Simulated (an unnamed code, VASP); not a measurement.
Two plane-wave programs on Re

File INCAR:

```
SYSTEM = Re
ALGO     = Fast           ! electronic algorithm
EDIFF    = 1E-7           ! SCF threshold, eV
ENCUT    = 520            ! plane-wave cutoff, eV
GGA      = PE             ! functional
ISIF     = 2              ! what is computed and relaxed
ISMEAR   = 0              ! smearing method
LASPH    = .TRUE.         ! aspherical terms in the spheres
LCHARG   = .FALSE.        ! write CHGCAR
LREAL    = .FALSE.        ! projectors in reciprocal space
LWAVE    = .FALSE.        ! write WAVECAR
NBANDS   = 10             ! bands
NELM     = 100            ! most SCF steps
PREC     = Accurate       ! precision mode
SIGMA    = 0.1            ! smearing width, eV
```

KPOINTS

```
k-points
0
G
  28 28 28
  0 0 0
```

File POSCAR:

```
Re
1.0
   -1.3840237454      1.3840237454      1.9573009285
    1.3840237454     -1.3840237454      1.9573009285
    1.3840237454      1.3840237454     -1.9573009285
Re
1
Direct
    0.0000000000      0.0000000000      0.0000000000
```

Input for the unnamed code:

```yaml
crystal:
  lattice:
    - [-1.3840237454, 1.3840237454, 1.9573009285]
    - [1.3840237454, -1.3840237454, 1.9573009285]
    - [1.3840237454, 1.3840237454, -1.9573009285]
  atoms:
    - { symbol: Re, position: [0.0, 0.0, 0.0] }
basis:
  ecutwfc: 420
kpoints:
  mp_grid: { grid: [28, 28, 28] }
  band_path:
    path:
      - [[0.0, 0.0, 0.0], [0.50000036, -0.50000036, 0.0], [0.62500018, -0.37500054, 2.7e-07]]
      - [[0.37500027, -0.37500027, 0.37500027], [0.0, 0.0, 0.0], [0.49999982, -5.4e-07, 5.4e-07], [0.50000036, -0.50000036, 0.25000018], [0.50000036, -0.50000036, 0.0]]
    npoints: 14
hamiltonian:
  xc: pbe
scf:
  occupations: { method: gaussian, width: 0.1 }
  n_extra_bands: 6
output:
  forces: true
  stress: true
  eigenvalues: true
  populations: true
  dos: { projected: true, de: 0.02, nscf_kmesh: { grid: [34, 34, 34] } }
  bader: true
```

Alike in both runs: task single point; functional PBE; k mesh 28 × 28 × 28; occupations gaussian, width 0.1 eV; no spin polarisation.

|  | VASP | unnamed code |
| --- | --- | --- |
| version | VASP 6.6.1 | unnamed code |
| potentials or method | VASP PAW PBE potentials, release 64 (Re) | scalar-relativistic, plane waves, PAW |
| plane-wave cutoff (eV) | 520 | 420 |
| valence electrons in the cell | 7 | 15 |

|  | VASP | unnamed code | unnamed code less VASP |
| --- | --- | --- | --- |
| gap on the k mesh at the Fermi level (eV) | none | none | - |
| pressure (GPa) | -0.5 | 0.0 | +0.56 |

A gap of «none» marks a metal or a gap that the smearing closes. With one functional, cell and mesh, what is left measures potentials, basis and numerics. VASP's potentials hold 7 valence electrons a cell and the unnamed code's 15, so a difference there can come from the potentials and not from the codes. The unnamed code's warnings: structure snapped to symmetry.

Neither program's run includes spin-orbit coupling.

Time and hardware:

- unnamed code: 23 s of wall time on 1 thread of an Intel Xeon at 2.7 GHz, started by `dft run input.yaml --threads 1 --pin off --max-ram 2560MiB --backend cpu --events-out ev --progress --plain --runs-dir out`.

Each run was timed once on a host shared with other jobs, which can slow it. A run may also have computed things that aren't shown. The unnamed code was a development build. These times show the scale of the cost.
